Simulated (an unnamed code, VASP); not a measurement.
Si3Ge2: VASP beside the unnamed code

```
CELL_PARAMETERS angstrom
1.54087 0.88962 10.39955
-1.54087 0.88962 10.39955
0.00000 -1.77925 10.39955
ATOMIC_POSITIONS crystal
Si 0.50000 0.50000 0.50000
Si 0.30452 0.30452 0.30452
Si 0.69548 0.69548 0.69548
Ge 0.10082 0.10082 0.10082
Ge 0.89918 0.89918 0.89918
```

Alike in both runs: functional PBE; k mesh 6 × 6 × 6; occupations gaussian, width 0.1 eV; no spin polarisation.

The unnamed code relaxed the structure, and its values are those at the end. VASP's run is a single point on that final structure, the one shown.

|  | VASP | unnamed code |
| --- | --- | --- |
| version | VASP 6.6.1 | unnamed code |
| potentials or method | VASP PAW PBE potentials, release 64 (Si, Ge_d) | scalar-relativistic, plane waves, PAW |
| plane-wave cutoff (eV) | 520 | 420 |
| valence electrons in the cell | 40 | 40 |

|  | VASP | unnamed code | unnamed code less VASP |
| --- | --- | --- | --- |
| gap on the k mesh at the Fermi level (eV) | none | none | - |
| pressure (GPa) | 0.1 | 0.1 | -0.01 |
| rms of the force components (eV/Å) | 0.010 | 0.012 | +0.0028 |

A gap of «none» marks a metal or a gap that the smearing closes. The functional is the same, so the differences come from potentials, cutoffs and numerics.

The k mesh is coarse, so the values compare programs but aren't converged.

Time and hardware:

|  | VASP | unnamed code |
| --- | --- | --- |
| wall time | not given | 30 s |
| run on | 1 core | 1 thread |
| processor | Intel Xeon 6975P-C (Granite Rapids) | AMD EPYC 7R43 (Zen 3) |
| launch command | `mpirun -np 1 vasp_std > vasp.out` | `dft run input.yaml --threads 1 --pin off --max-ram 2560MiB --backend cpu --events-out ev --progress --plain --runs-dir out` |

Each run was timed once on a host shared with other jobs, which can slow it. The unnamed code's time covers its whole relaxation, of 8 steps. The unnamed code was a development build. These times show the scale of the cost.
